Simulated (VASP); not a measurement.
# Rb3W (Pm-3m) in VASP: a series of runs, part 2 of 2

VASP 6.6.1.

### 3 Single point, PBE

This run uses another cell than the first one, of 46.34 Å³/atom.

INCAR reads:

```
  PREC = Accurate
  ENCUT = 520
  EDIFF = 1E-6
  ISMEAR = 0
  SIGMA = 0.1
  LREAL = False
  LASPH = True
  NELM = 60
  ALGO = Normal
  ISIF = 2
  LWAVE = False
  LCHARG = True
  GGA = PE
  LELF = True
  LVHAR = True
  NBANDS = 28
```

KPOINTS reads:

```
Automatic mesh
0
Gamma
  4 4 4
```

POSCAR reads:

```
Rb3W
1.0
    5.7015832940      0.0000000000      0.0000000000
    0.0000000000      5.7015832940      0.0000000000
    0.0000000000      0.0000000000      5.7015832940
Rb W
3 1
Direct
    0.0000000000      0.5000000000      0.5000000000
    0.5000000000      0.0000000000      0.5000000000
    0.5000000000      0.5000000000      0.0000000000
    0.0000000000      0.0000000000      0.0000000000
```

Potentials or basis: VASP PAW PBE potentials, release 64 (Rb_sv, W_sv).

Run with:

```
$ cat potpaw_PBE.64/Rb_sv/POTCAR potpaw_PBE.64/W_sv/POTCAR > POTCAR
$ mpirun -np 1 vasp_std > vasp.out
```

OUTCAR:

```text
PREC = Accurate
   ENCUT = 520
   EDIFF = 1E-6
   ISMEAR = 0
   LREAL = False
   LASPH = True
   NELM = 60
   ISIF = 2
   GGA = PE

 ion  position               nearest neighbor table
   1  0.000  0.500  0.500-   2 4.03   3 4.03   4 4.03   3 4.03   4 4.03   2 4.03   4 4.03   4 4.03
                             2 4.03   3 4.03   3 4.03   2 4.03
   2  0.500  0.000  0.500-   1 4.03   3 4.03   4 4.03   3 4.03   4 4.03   1 4.03   3 4.03   3 4.03
                             1 4.03   4 4.03   4 4.03   1 4.03
   3  0.500  0.500  0.000-   1 4.03   2 4.03   4 4.03   1 4.03   2 4.03   2 4.03   4 4.03   2 4.03
                             1 4.03   4 4.03   1 4.03   4 4.03
   4  0.000  0.000  0.000-   1 4.03   2 4.03   3 4.03   1 4.03   2 4.03   1 4.03   3 4.03   1 4.03
                             2 4.03   3 4.03   2 4.03   3 4.03

  LATTYP: Found a simple cubic cell.
 ALAT       =     5.7015832940

  Lattice vectors:

 A1 = (   5.7015832940,   0.0000000000,   0.0000000000)
 A2 = (   0.0000000000,   5.7015832940,   0.0000000000)
 A3 = (   0.0000000000,   0.0000000000,   5.7015832940)

Analysis of symmetry for initial positions (statically):
=====================================================================
 Subroutine PRICEL returns:
 Original cell was already a primitive cell.

 Routine SETGRP: Setting up the symmetry group for a
 simple cubic supercell.

 Subroutine GETGRP returns: Found 48 space group operations
 (whereof 48 operations were pure point group operations)
 out of a pool of 48 trial point group operations.

The static configuration has the point symmetry O_h .

Analysis of symmetry for dynamics (positions and initial velocities):
=====================================================================
 Subroutine PRICEL returns:
 Original cell was already a primitive cell.

 Routine SETGRP: Setting up the symmetry group for a
 simple cubic supercell.

 Subroutine GETGRP returns: Found 48 space group operations
 (whereof 48 operations were pure point group operations)
 out of a pool of 48 trial point group operations.

The dynamic configuration has the point symmetry O_h .

 Subroutine INISYM returns: Found 48 space group operations
 (whereof 48 operations are pure point group operations),
 and found     1 'primitive' translations

----------------------------------------------------------------------------------------

                                     Primitive cell

  volume of cell :     185.3474

  direct lattice vectors                    reciprocal lattice vectors
     5.701583294  0.000000000  0.000000000     0.175389878  0.000000000  0.000000000
     0.000000000  5.701583294  0.000000000     0.000000000  0.175389878  0.000000000
     0.000000000  0.000000000  5.701583294     0.000000000  0.000000000  0.175389878

  length of vectors
     5.701583294  5.701583294  5.701583294     0.175389878  0.175389878  0.175389878

  position of ions in fractional coordinates (direct lattice)
     0.000000000  0.500000000  0.500000000
     0.500000000  0.000000000  0.500000000
     0.500000000  0.500000000  0.000000000
     0.000000000  0.000000000  0.000000000

  ion indices of the primitive-cell ions
   primitive index   ion index
                 1           1
                 2           2
                 3           3
                 4           4

[... 25 lines left out ...]

 Following reciprocal coordinates:
            Coordinates               Weight
  0.000000  0.000000  0.000000      1.000000
  0.250000  0.000000  0.000000      6.000000
  0.500000  0.000000  0.000000      3.000000
  0.250000  0.250000  0.000000     12.000000
  0.500000  0.250000  0.000000     12.000000
  0.500000  0.500000  0.000000      3.000000
  0.250000  0.250000  0.250000      8.000000
  0.500000  0.250000  0.250000     12.000000
  0.500000  0.500000  0.250000      6.000000
  0.500000  0.500000  0.500000      1.000000
   k-points           NKPTS =     10   k-points in BZ     NKDIM =     10   number of bands    NBANDS=     28
   number of dos      NEDOS =    301   number of ions     NIONS =      4
   total plane-waves  NPLWV =  74088
   dimension x,y,z NGX =    42 NGY =   42 NGZ =   42
   dimension x,y,z NGXF=    84 NGYF=   84 NGZF=   84
   ions per type =               3   1
   NGX,Y,Z   is equivalent  to a cutoff of  12.25, 12.25, 12.25 a.u.
   NGXF,Y,Z  is equivalent  to a cutoff of  24.49, 24.49, 24.49 a.u.
 SYSTEM =  unknown system
   PREC   = accura    normal or accurate (medium, high low for compatibility)
   ISTART =      0    job   : 0-new  1-cont  2-samecut
   ICHARG =      2    charge: 1-file 2-atom 10-const
   ISPIN  =      1    spin polarized calculation?
   LNONCOLLINEAR =      F non collinear calculations
   LSORBIT =      F    spin-orbit coupling
   LASPH  =      T    aspherical Exc in radial PAW
   ENCUT  =  520.0 eV  38.22 Ry    6.18 a.u.  10.60 10.60 10.60*2*pi/ulx,y,z
   NELM   =     60;   NELMIN=  2; NELMDL= -5     # of ELM steps
   EDIFF  = 0.1E-05   stopping-criterion for ELM
   LREAL  =      F    real-space projection
   EDIFFG = 0.1E-04   stopping-criterion for IOM
   NSW    =      0    number of steps for IOM
   IBRION =     -1    ionic relax: 0-MD 1-quasi-New 2-CG
   NFREE  =      0    steps in history (QN), initial steepest desc. (CG)
   ISIF   =      2    stress and relaxation
   ISYM   =      2    0-nonsym 1-usesym 2-fastsym
   POTIM  = 0.5000    time-step for ionic-motion
   TEBEG  =    0.0;   TEEND  =   0.0 temperature during run
   PSTRESS=    0.0 pullay stress
   NELECT =      41.0000    total number of electrons
   NUPDOWN=      -1.0000    fix difference up-down
   EMIN   =  10.00;   EMAX   =-10.00  energy-range for DOS
   EFERMI =   0.00;   METHOD = LEGACY
   ISMEAR =     0;   SIGMA  =   0.10  broadening in eV -4-tet -1-fermi 0-gaus
   EFERMI_NEDOS =   21; number of points for ismear=-14 and -15
   IALGO  =     38    algorithm
   IMIX   =      4    mixing-type and parameters
     AMIX     =   0.40;   BMIX     =  1.00
     AMIX_MAG =   1.60;   BMIX_MAG =  1.00
  volume/ion in A,a.u.               =      46.34       312.70
  Fermi-wavevector in a.u.,A,eV,Ry     =   0.990088  1.870996 13.337452  0.980275
  Thomas-Fermi vector in A             =   2.121734
   LORBIT       =      0    0 simple, 1 ext, 2 COOP (PROOUT), +10 PAW based schemes
   GGA     = PE    functional components
   LHFCALC =     F    Hartree Fock is set to
   AEXX    =    0.0000 exact exchange contribution
   IVDW    =     0    specifies the selected vdW correction
   LEPSILON=     F    determine dielectric tensor
   LRPA    =     F    only Hartree local field effects (RPA)
 non-spin polarized calculation
 Gauss-broadening in eV      SIGMA  =   0.10
  energy-cutoff  :      520.00
  volume of cell :      185.35
 maximum number of plane-waves:      5030
   NGX = 21   NGY = 21   NGZ = 21

 number of electron      41.0000000 magnetization

 Free energy of the ion-electron system (eV)
  ---------------------------------------------------
  ext. energy  EPLUGINS =         0.00000000
  ---------------------------------------------------
  free energy    TOTEN  =        -7.61362687 eV

  energy without entropy =       -7.49312356  energy(sigma->0) =       -7.55337522

 E-fermi :   1.5437     XC(G=0):  -7.5585

 val. band max:        1.5425086979   @ k =   0.5000   0.2500   0.2500
 cond. band min:       1.5491838101   @ k =   0.2500   0.2500   0.0000
 fundamental gap:      0.0066751122
 Fermi energy:         1.5436897284

 k-point     1 :       0.0000    0.0000    0.0000
  band No.  band energies     occupation
      1     -72.2695      2.00000
      2     -36.4453      2.00000
      3     -36.4453      2.00000
      4     -36.4453      2.00000
      5     -26.6326      2.00000
      6     -26.5574      2.00000
[... 299 lines left out ...]
     27       3.7129      0.00000
     28       3.7145      0.00000

------------------------ aborting loop because EDIFF is reached ----------------------------------------

  FORCE on cell =-STRESS in cart. coord.  units (eV):
  Direction    XX          YY          ZZ          XY          YZ          ZX
  --------------------------------------------------------------------------------------
  -------------------------------------------------------------------------------------
  Total        0.1567439      0.1567439      0.1567439     -0.0000000     -0.0000000     -0.0000000
  in kB        1.3549233      1.3549233      1.3549233     -0.0000000     -0.0000000     -0.0000000
  external PRESSURE =       1.3549233 kB  Pullay stress =       0.0000000 kB

 VOLUME and BASIS-vectors are now :
 -----------------------------------------------------------------------------
  energy-cutoff  :      520.00
  volume of cell :      185.35
      direct lattice vectors                 reciprocal lattice vectors
     5.701583294  0.000000000  0.000000000     0.175389878  0.000000000  0.000000000
     0.000000000  5.701583294  0.000000000     0.000000000  0.175389878  0.000000000
     0.000000000  0.000000000  5.701583294     0.000000000  0.000000000  0.175389878

 POSITION                                       TOTAL-FORCE (eV/Angst)
 -----------------------------------------------------------------------------------
      0.00000      2.85079      2.85079         0.000000      0.000000      0.000000
      2.85079      0.00000      2.85079         0.000000      0.000000      0.000000
      2.85079      2.85079      0.00000         0.000000      0.000000      0.000000
      0.00000      0.00000      0.00000         0.000000      0.000000      0.000000
 -----------------------------------------------------------------------------------
    total drift:                                0.000000     -0.000000     -0.000000

  FREE ENERGIE OF THE ION-ELECTRON SYSTEM (eV)
  ---------------------------------------------------
  free  energy   TOTEN  =        -7.6136268737 eV

  energy  without entropy=       -7.4931235573  energy(sigma->0) =       -7.55337522
```

OSZICAR:

```text
N       E                     dE             d eps       ncg     rms          rms(c)
DAV:   1     0.291229616446E+03    0.29123E+03   -0.18554E+04   608   0.128E+03
DAV:   2     0.155598477109E+02   -0.27567E+03   -0.26984E+03   712   0.304E+02
DAV:   3    -0.716599514849E+01   -0.22726E+02   -0.22433E+02   880   0.737E+01
DAV:   4    -0.787162649806E+01   -0.70563E+00   -0.69718E+00   724   0.118E+01
DAV:   5    -0.790270551483E+01   -0.31079E-01   -0.31064E-01   832   0.182E+00    0.497E+00
DAV:   6    -0.775691480341E+01    0.14579E+00   -0.14101E+00   668   0.349E+00    0.225E+00
DAV:   7    -0.769244808097E+01    0.64467E-01   -0.15119E+00   640   0.177E+00    0.324E+00
DAV:   8    -0.761222717874E+01    0.80221E-01   -0.56594E-01   632   0.198E+00    0.815E-01
DAV:   9    -0.761574085247E+01   -0.35137E-02   -0.30106E-02   788   0.443E-01    0.385E-01
DAV:  10    -0.761359862071E+01    0.21422E-02   -0.88952E-03   680   0.217E-01    0.597E-02
DAV:  11    -0.761362886252E+01   -0.30242E-04   -0.21055E-04   780   0.582E-02    0.235E-02
DAV:  12    -0.761363009390E+01   -0.12314E-05   -0.21458E-05   688   0.226E-02    0.129E-02
DAV:  13    -0.761362676459E+01    0.33293E-05   -0.19669E-05   560   0.942E-03    0.250E-03
DAV:  14    -0.761362687368E+01   -0.10909E-06   -0.10553E-06   408   0.356E-03
   1 F= -.76136269E+01 E0= -.75533752E+01  d E =-.120503E+00
```

It took 48 s on 1 thread of Intel Xeon Platinum 8488C (Sapphire Rapids), shared host; peak memory 0.27 GiB.

Results:

```yaml
Free_energy: -7.6136 eV
Pressure: 0.1 GPa
Band_gap_on_the_k_mesh: zero (an odd number of electrons rules out a gap without spin polarisation)
```

Levels at points of the mesh, in eV from the Fermi level:
| k point | band 17 | band 18 | band 19 | band 20 | band 21 | band 22 | band 23 | band 24 |
| --- | --- | --- | --- | --- | --- | --- | --- | --- |
| (0.00, 0.00, 0.00) | -3.32 | -0.54 | -0.54 | -0.16 | -0.12 | -0.12 | -0.12 | 2.59 |
| (0.50, 0.00, 0.00) | -2.44 | -0.88 | -0.24 | -0.03 | 0.07 | 0.07 | 0.17 | 1.15 |
| (0.50, 0.50, 0.00) | -2.00 | -0.37 | 0.01 | 0.07 | 0.07 | 0.16 | 0.16 | 0.34 |
| (0.50, 0.50, 0.50) | -2.14 | -0.49 | -0.49 | -0.49 | 0.27 | 0.27 | 1.43 | 1.43 |

Caveat: spin-orbit coupling is left out, which moves the levels of the heavy elements.

### 4 Relaxation of cell and atoms, PBE

INCAR reads:

```
  PREC = Accurate
  ENCUT = 600
  EDIFF = 1E-6
  ISMEAR = 0
  SIGMA = 0.1
  LREAL = F
  LASPH = T
  NELM = 100
  ALGO = Normal
  ISIF = 3
  LWAVE = F
  LCHARG = F
  GGA = PE
  IBRION = 2
  NSW = 90
  EDIFFG = -0.04
```

KPOINTS reads:

```
regular mesh
0
Gamma
  4 4 4
```

POSCAR reads:

```
Rb3W
1.0
    5.1423818350      0.0000000000      0.0000000000
    0.0000000000      5.1423818350      0.0000000000
    0.0000000000      0.0000000000      5.1423818350
Rb W
3 1
Direct
    0.0000000000      0.5000000000      0.5000000000
    0.5000000000      0.0000000000      0.5000000000
    0.5000000000      0.5000000000      0.0000000000
    0.0000000000      0.0000000000      0.0000000000
```

Run with:

```
$ cat potpaw_PBE.64/Rb_sv/POTCAR potpaw_PBE.64/W_sv/POTCAR > POTCAR
$ mpirun -np 1 vasp_std > vasp.out
```

Wall time 2.4 min (1 thread of Intel Xeon Platinum 8488C (Sapphire Rapids), shared host); peak memory 0.28 GiB.

Results (log left out):

- Free energy: -7.6113 eV
- Relaxed volume: 46.76 Å³/atom
- Relaxed cell: a = 5.719 Å, b = 5.719 Å, c = 5.719 Å, α = 90.00°, β = 90.00°, γ = 90.00°
- Space group after relaxing (to 0.1 Å): Pm-3m (No. 221)
- Energy gained by relaxing: 133.5 meV/atom
- Ionic steps: 4
- Pressure after relaxing: 0.1 GPa
- Band gap on the k mesh: zero (an odd number of electrons rules out a gap without spin polarisation)

The path:
```tsv
step	energy change (eV)	largest force (eV/Å)	pressure (GPa)	volume (Å³)
1	0.0000	0.0000	4.10	135.99
2	-0.3376	0.0000	2.09	153.86
3	-0.5260	0.0000	0.33	180.57
4	-0.5342	0.0000	0.07	187.02
```

Final structure:
```cif
data_structure
_symmetry_space_group_name_H-M 'P 1'
_symmetry_Int_Tables_number 1
_cell_length_a 5.7187
_cell_length_b 5.7187
_cell_length_c 5.7187
_cell_angle_alpha 90.000
_cell_angle_beta 90.000
_cell_angle_gamma 90.000
_cell_volume 187.02
loop_
_atom_site_label
_atom_site_type_symbol
_atom_site_fract_x
_atom_site_fract_y
_atom_site_fract_z
_atom_site_occupancy
Rb1 Rb 0.00000 0.50000 0.50000 1
Rb2 Rb 0.50000 0.00000 0.50000 1
Rb3 Rb 0.50000 0.50000 0.00000 1
W1 W 0.00000 0.00000 0.00000 1
```

Levels at points of the mesh, in eV from the Fermi level:
```csv
k point,band 17,band 18,band 19,band 20,band 21,band 22,band 23,band 24
"(0.00, 0.00, 0.00)",-3.30,-0.53,-0.53,-0.15,-0.12,-0.12,-0.12,2.56
"(0.50, 0.00, 0.00)",-2.44,-0.88,-0.23,-0.03,0.07,0.07,0.17,1.15
"(0.50, 0.50, 0.00)",-2.00,-0.37,0.01,0.07,0.07,0.16,0.16,0.33
"(0.50, 0.50, 0.50)",-2.13,-0.49,-0.49,-0.49,0.26,0.26,1.41,1.41
```

Caveat: the volume moved by over 15 % at a fixed basis, so the end points are rough; spin-orbit coupling is left out, which moves the levels of the heavy elements.

### 5 Overview

```tsv
task	cell	cutoff (eV)	gap on the mesh (eV)	pressure (GPa)
single point	a = 5.142 Å, 4 atoms	520	none	4.1
single point	a = 5.702 Å, 4 atoms	520	none	0.1
relaxation of cell and atoms	relaxed from a = 5.142 Å, 4 atoms	600	none	0.1
```

Alike in all rows: level PBE; potentials or basis VASP PAW PBE potentials, release 64 (Rb_sv, W_sv); no spin polarisation; k mesh 4 × 4 × 4; smearing gaussian 0.1 eV.

Caveats: spin-orbit coupling is left out, which moves the levels of the heavy elements; the cell stands under pressure (at least some runs); the volume moved by over 15 % at a fixed basis, so the end points are rough (at least some runs).

Total energies depend on the potentials used, so only differences within one code and one set of settings carry meaning.
